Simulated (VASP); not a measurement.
# Mo (Im-3m) in VASP: further runs

The runs below take Mo through relaxation of cell and atoms, with PBE, PBEsol.

All numbers are computed with VASP 6.6.1; they aren't measurements. Logs are shortened: lines on timing, memory, paths and dates and some standing lists are left out, and cuts for length are marked.

### Step 1. The cell of the first run

Symmetry: Im-3m, No. 229, cubic system. Conventional cell: a = 3.147 Å, b = 3.147 Å, c = 3.147 Å, α = 90.00°, β = 90.00°, γ = 90.00°. Within 3.6 Å of Mo (site symmetry m-3m) lie 14 Mo at 2.73 to 3.15 Å.

### Step 2. Relaxation of cell and atoms, PBE

INCAR reads:

```
ALGO = Normal
EDIFF = 1E-7
EDIFFG = -0.01
ENCUT = 500
GGA = PE
GGA_COMPAT = F
IBRION = 2
ISIF = 3
ISMEAR = -1
LASPH = T
LCHARG = F
LREAL = F
LWAVE = F
NELM = 120
NELMIN = 4
NSW = 80
PREC = Accurate
SIGMA = 0.05
```

KPOINTS reads:

```
k-points
0
Gamma
  17 17 17
```

POSCAR reads:

```
Mo
1.0
   -1.5736500000      1.5736500000      1.5736500000
    1.5736500000     -1.5736500000      1.5736500000
    1.5736500000      1.5736500000     -1.5736500000
Mo
1
Direct
    0.0000000000      0.0000000000      0.0000000000
```

Potentials or basis: VASP PAW PBE potentials, release 64 (Mo_sv).

Command:

```
$ cat potpaw_PBE.64/Mo_sv/POTCAR > POTCAR
$ mpirun -np 1 vasp_std > vasp.out
```

OUTCAR:

```text
EDIFF = 1E-7
   EDIFFG = -0.01
   ENCUT = 500
   GGA = PE
   IBRION = 2
   ISIF = 3
   ISMEAR = -1
   LASPH = T
   LREAL = F
   NELM = 120
   NELMIN = 4
   NSW = 80
   PREC = Accurate

 ion  position               nearest neighbor table
   1  0.000  0.000  0.000-

  LATTYP: Found a body centered cubic cell.
 ALAT       =     3.1473000000

  Lattice vectors:

 A1 = (  -1.5736500000,   1.5736500000,   1.5736500000)
 A2 = (   1.5736500000,  -1.5736500000,   1.5736500000)
 A3 = (   1.5736500000,   1.5736500000,  -1.5736500000)

Analysis of symmetry for initial positions (statically):
=====================================================================
 Subroutine PRICEL returns:
 Original cell was already a primitive cell.

 Routine SETGRP: Setting up the symmetry group for a
 body centered cubic supercell.

 Subroutine GETGRP returns: Found 48 space group operations
 (whereof 48 operations were pure point group operations)
 out of a pool of 48 trial point group operations.

The static configuration has the point symmetry O_h .

Analysis of symmetry for dynamics (positions and initial velocities):
=====================================================================
 Subroutine PRICEL returns:
 Original cell was already a primitive cell.

 Routine SETGRP: Setting up the symmetry group for a
 body centered cubic supercell.

 Subroutine GETGRP returns: Found 48 space group operations
 (whereof 48 operations were pure point group operations)
 out of a pool of 48 trial point group operations.

The dynamic configuration has the point symmetry O_h .

 Subroutine INISYM returns: Found 48 space group operations
 (whereof 48 operations are pure point group operations),
 and found     1 'primitive' translations

----------------------------------------------------------------------------------------

                                     Primitive cell

  volume of cell :      15.5878

  direct lattice vectors                    reciprocal lattice vectors
    -1.573650000  1.573650000  1.573650000     0.000000000  0.317732660  0.317732660
     1.573650000 -1.573650000  1.573650000     0.317732660  0.000000000  0.317732660
     1.573650000  1.573650000 -1.573650000     0.317732660  0.317732660  0.000000000

  length of vectors
     2.725641753  2.725641753  2.725641753     0.449341837  0.449341837  0.449341837

  position of ions in fractional coordinates (direct lattice)
     0.000000000  0.000000000  0.000000000

  ion indices of the primitive-cell ions
   primitive index   ion index
                 1           1

----------------------------------------------------------------------------------------

 KPOINTS: k-points

Automatic generation of k-mesh.
 Grid dimensions read from file:
 generate k-points for:   17   17   17

 Generating k-lattice:

  Cartesian coordinates                     Fractional coordinates (reciprocal lattice)
     0.000000000  0.018690156  0.018690156     0.058823529  0.000000000  0.000000000
     0.018690156  0.000000000  0.018690156     0.000000000  0.058823529  0.000000000
     0.018690156  0.018690156  0.000000000     0.000000000  0.000000000  0.058823529

  Length of vectors
     0.026431873  0.026431873  0.026431873

  Shift w.r.t. Gamma in fractional coordinates (k-lattice)
     0.000000000  0.000000000  0.000000000

 Subroutine IBZKPT returns following result:
 ===========================================

 Found    165 irreducible k-points:

 Following reciprocal coordinates:
            Coordinates               Weight
  0.000000  0.000000  0.000000      1.000000
  0.058824  0.000000  0.000000     12.000000
  0.117647  0.000000  0.000000     12.000000
  0.176471  0.000000  0.000000     12.000000
  0.235294  0.000000  0.000000     12.000000
  0.294118  0.000000  0.000000     12.000000
[... 16 lines left out ...]
  0.411765  0.117647  0.000000     48.000000
  0.176471  0.176471  0.000000     24.000000
 [... further k-points ...]
   k-points           NKPTS =    165   k-points in BZ     NKDIM =    165   number of bands    NBANDS=     11
   number of dos      NEDOS =    301   number of ions     NIONS =      1
   total plane-waves  NPLWV =   8000
   dimension x,y,z NGX =    20 NGY =   20 NGZ =   20
   dimension x,y,z NGXF=    40 NGYF=   40 NGZF=   40
   ions per type =               1
   NGX,Y,Z   is equivalent  to a cutoff of  12.20, 12.20, 12.20 a.u.
   NGXF,Y,Z  is equivalent  to a cutoff of  24.40, 24.40, 24.40 a.u.
 SYSTEM =  unknown system
   PREC   = accura    normal or accurate (medium, high low for compatibility)
   ISTART =      0    job   : 0-new  1-cont  2-samecut
   ICHARG =      2    charge: 1-file 2-atom 10-const
   ISPIN  =      1    spin polarized calculation?
   LNONCOLLINEAR =      F non collinear calculations
   LSORBIT =      F    spin-orbit coupling
   LASPH  =      T    aspherical Exc in radial PAW
   ENCUT  =  500.0 eV  36.75 Ry    6.06 a.u.   4.97  4.97  4.97*2*pi/ulx,y,z
   NELM   =    120;   NELMIN=  4; NELMDL= -5     # of ELM steps
   EDIFF  = 0.1E-06   stopping-criterion for ELM
   LREAL  =      F    real-space projection
   EDIFFG = -.1E-01   stopping-criterion for IOM
   NSW    =     80    number of steps for IOM
   IBRION =      2    ionic relax: 0-MD 1-quasi-New 2-CG
   NFREE  =      1    steps in history (QN), initial steepest desc. (CG)
   ISIF   =      3    stress and relaxation
   ISYM   =      2    0-nonsym 1-usesym 2-fastsym
   POTIM  = 0.5000    time-step for ionic-motion
   TEBEG  =    0.0;   TEEND  =   0.0 temperature during run
   PSTRESS=    0.0 pullay stress
   NELECT =      14.0000    total number of electrons
   NUPDOWN=      -1.0000    fix difference up-down
   EMIN   =  10.00;   EMAX   =-10.00  energy-range for DOS
   EFERMI =   0.00;   METHOD = LEGACY
   ISMEAR =    -1;   SIGMA  =   0.05  broadening in eV -4-tet -1-fermi 0-gaus
   EFERMI_NEDOS =   21; number of points for ismear=-14 and -15
   IALGO  =     38    algorithm
   IMIX   =      4    mixing-type and parameters
     AMIX     =   0.40;   BMIX     =  1.00
     AMIX_MAG =   1.60;   BMIX_MAG =  1.00
  volume/ion in A,a.u.               =      15.59       105.19
  Fermi-wavevector in a.u.,A,eV,Ry     =   1.579511  2.984843 33.944570  2.494856
  Thomas-Fermi vector in A             =   2.679879
   LORBIT       =      0    0 simple, 1 ext, 2 COOP (PROOUT), +10 PAW based schemes
   GGA     = PE    functional components
   LHFCALC =     F    Hartree Fock is set to
   AEXX    =    0.0000 exact exchange contribution
   IVDW    =     0    specifies the selected vdW correction
   LEPSILON=     F    determine dielectric tensor
   LRPA    =     F    only Hartree local field effects (RPA)
 conjugate gradient relaxation of ions
 non-spin polarized calculation
  energy-cutoff  :      500.00
  volume of cell :       15.59
 maximum number of plane-waves:       410
   NGX =  9   NGY =  9   NGZ =  9

--------------------------------------- Ionic step        1  -------------------------------------------

 number of electron      14.0000001 magnetization

 Free energy of the ion-electron system (eV)
  ---------------------------------------------------
  ext. energy  EPLUGINS =         0.00000000
  ---------------------------------------------------
  free energy    TOTEN  =       -10.93657400 eV

  energy without entropy =      -10.93263905  energy(sigma->0) =      -10.93460653

------------------------ aborting loop because EDIFF is reached ----------------------------------------

  FORCE on cell =-STRESS in cart. coord.  units (eV):
  Direction    XX          YY          ZZ          XY          YZ          ZX
  --------------------------------------------------------------------------------------
  -------------------------------------------------------------------------------------
  Total        0.3991774      0.3991774      0.3991774     -0.0000000     -0.0000000      0.0000000
  in kB       41.0291086     41.0291086     41.0291086     -0.0000000     -0.0000000      0.0000000
  external PRESSURE =      41.0291086 kB  Pullay stress =       0.0000000 kB
[... 55 lines left out ...]
  energy  without entropy=      -10.9135394278  energy(sigma->0) =      -10.91560679

--------------------------------------- Ionic step        3  -------------------------------------------

 number of electron      14.0000004 magnetization

 Free energy of the ion-electron system (eV)
  ---------------------------------------------------
  ext. energy  EPLUGINS =         0.00000000
  ---------------------------------------------------
  free energy    TOTEN  =       -10.93959713 eV

  energy without entropy =      -10.93561846  energy(sigma->0) =      -10.93760780

 E-fermi :  12.4221     XC(G=0): -13.3202

 val. band max:       12.3916211477   @ k =   0.3529   0.0588   0.0588
 cond. band min:      12.4553553137   @ k =  -0.3529   0.3529   0.2353
 fundamental gap:      0.0637341661
 Fermi energy:        12.4221368833

 k-point     1 :       0.0000    0.0000    0.0000
  band No.  band energies     occupation
      1     -48.8973      2.00000
      2     -22.1919      2.00000
      3     -22.1919      2.00000
      4     -22.1919      2.00000
      5       5.1963      2.00000
      6      11.0457      2.00000
      7      11.0457      2.00000
      8      11.0457      2.00000
      9      14.0249      0.00000
     10      14.0249      0.00000
     11      27.2032      0.00000
[... 309 lines left out ...]
 k-point    24 :       0.1765    0.1765    0.0000
  band No.  band energies     occupation
      1     -48.7282      2.00000
      2     -23.0547      2.00000
      3     -22.4788      2.00000
      4     -22.2817      2.00000
      5       7.9458      2.00000
      6       9.8520      2.00000
      7      10.1704      2.00000
      8      13.1999      0.00000
      9      14.5585      0.00000
     10      15.0352      0.00000
     11      27.0683      0.00000

 [... further k-points ...]

------------------------ aborting loop because EDIFF is reached ----------------------------------------

  FORCE on cell =-STRESS in cart. coord.  units (eV):
  Direction    XX          YY          ZZ          XY          YZ          ZX
  --------------------------------------------------------------------------------------
  -------------------------------------------------------------------------------------
  Total       -0.0057109     -0.0057109     -0.0057109     -0.0000000      0.0000000     -0.0000000
  in kB       -0.5779573     -0.5779573     -0.5779573     -0.0000000      0.0000000     -0.0000000
  external PRESSURE =      -0.5779573 kB  Pullay stress =       0.0000000 kB
[... 16 lines left out ...]
  FREE ENERGIE OF THE ION-ELECTRON SYSTEM (eV)
  ---------------------------------------------------
  free  energy   TOTEN  =       -10.9395971333 eV

  energy  without entropy=      -10.9356184633  energy(sigma->0) =      -10.93760780

 reached required accuracy - stopping structural energy minimisation
```

Wall time 50 s (1 thread of Intel Xeon 8481C, shared host); peak memory 0.15 GiB.

What came out:

```
Free energy                           : -10.9396 eV
Relaxed volume                        : 15.83 Å³/atom
Relaxed cell                          : a = 2.740 Å, b = 2.740 Å, c = 2.740 Å, α = 109.47°, β = 109.47°, γ = 109.47°
Space group after relaxing (to 0.1 Å) : Im-3m (No. 229)
Energy gained by relaxing             : 3.0 meV/atom
Ionic steps                           : 3
Pressure after relaxing               : -0.1 GPa
Band gap on the k mesh                : zero (bands 7 and 8 overlap by 5.02 eV)
```

The path:
```csv
step,energy change (eV),largest force (eV/Å),pressure (GPa),volume (Å³)
1,0.0000,0.0000,4.10,15.59
2,0.0189,0.0000,-9.98,16.51
3,-0.0030,0.0000,-0.06,15.83
```

Final structure:
```
Mo
1.0
    -1.58181    1.58181    1.58181
     1.58181   -1.58181    1.58181
     1.58181    1.58181   -1.58181
Mo
1
Cartesian
  0.0000 0.0000 0.0000
```

Levels at points of the mesh, in eV from the Fermi level:
```csv
k point,band 3,band 4,band 5,band 6,band 7,band 8,band 9,band 10,band 11
"(0.00, 0.00, 0.00)",-34.61,-34.61,-7.23,-1.38,-1.38,-1.38,1.60,1.60,14.78
```

### Step 3. Relaxation of cell and atoms, PBEsol

INCAR reads:

```
SYSTEM = Mo
PREC = Accurate
ENCUT = 500
EDIFF = 1E-7
ISMEAR = -1
SIGMA = 0.05
LREAL = .False.
LASPH = .True.
NELM = 120
ALGO = Normal
ISIF = 3
LWAVE = .False.
LCHARG = .False.
GGA = PS
IBRION = 2
NSW = 80
EDIFFG = -0.01
GGA_COMPAT = .False.
NELMIN = 4
```

KPOINTS reads:

```
Automatic mesh
0
Gamma
  17 17 17
  0 0 0
```

POSCAR is that of step 2.

Potentials or basis: VASP PAW PBE potentials, release 64 (Mo_sv).

Command:

```
$ cat potpaw_PBE.64/Mo_sv/POTCAR > POTCAR
$ mpirun -np 1 vasp_std > vasp.out
```

It took 48 s on 1 thread of Intel Xeon (Emerald Rapids), shared host; peak memory 0.15 GiB.

It converged, with:

```yaml
Free_energy: -11.7824 eV
Relaxed_volume: 15.37 Å³/atom
Relaxed_cell: a = 2.713 Å, b = 2.713 Å, c = 2.713 Å, α = 109.47°, β = 109.47°, γ = 109.47°
Space_group_after_relaxing_to_0.1_Å: Im-3m (No. 229)
Energy_gained_by_relaxing: 2.7 meV/atom
Ionic_steps: 3
Pressure_after_relaxing: -0.1 GPa
Band_gap_on_the_k_mesh: zero (bands 7 and 8 overlap by 5.27 eV)
```

Step by step:
```csv
step,energy change (eV),largest force (eV/Å),pressure (GPa),volume (Å³)
1,0.0000,0.0000,-3.90,15.59
2,0.0206,0.0000,12.55,14.75
3,-0.0027,0.0000,-0.06,15.37
```

Final structure:
```cif
data_structure
_symmetry_space_group_name_H-M 'P 1'
_symmetry_Int_Tables_number 1
_cell_length_a 2.7128
_cell_length_b 2.7128
_cell_length_c 2.7128
_cell_angle_alpha 109.471
_cell_angle_beta 109.471
_cell_angle_gamma 109.471
_cell_volume 15.37
loop_
_atom_site_label
_atom_site_type_symbol
_atom_site_fract_x
_atom_site_fract_y
_atom_site_fract_z
_atom_site_occupancy
Mo1 Mo 0.00000 0.00000 0.00000 1
```

Levels at points of the mesh, in eV from the Fermi level:
```csv
k point,band 5,band 6,band 7,band 8,band 9,band 10
"(0.00, 0.00, 0.00)",-7.38,-1.45,-1.45,-1.45,1.63,1.63
```

Caveat: the PAW data sets were made with another functional, which shifts forces and pressure a little.

The gap in the log of VASP goes by the Fermi energy; the results here count the filled bands.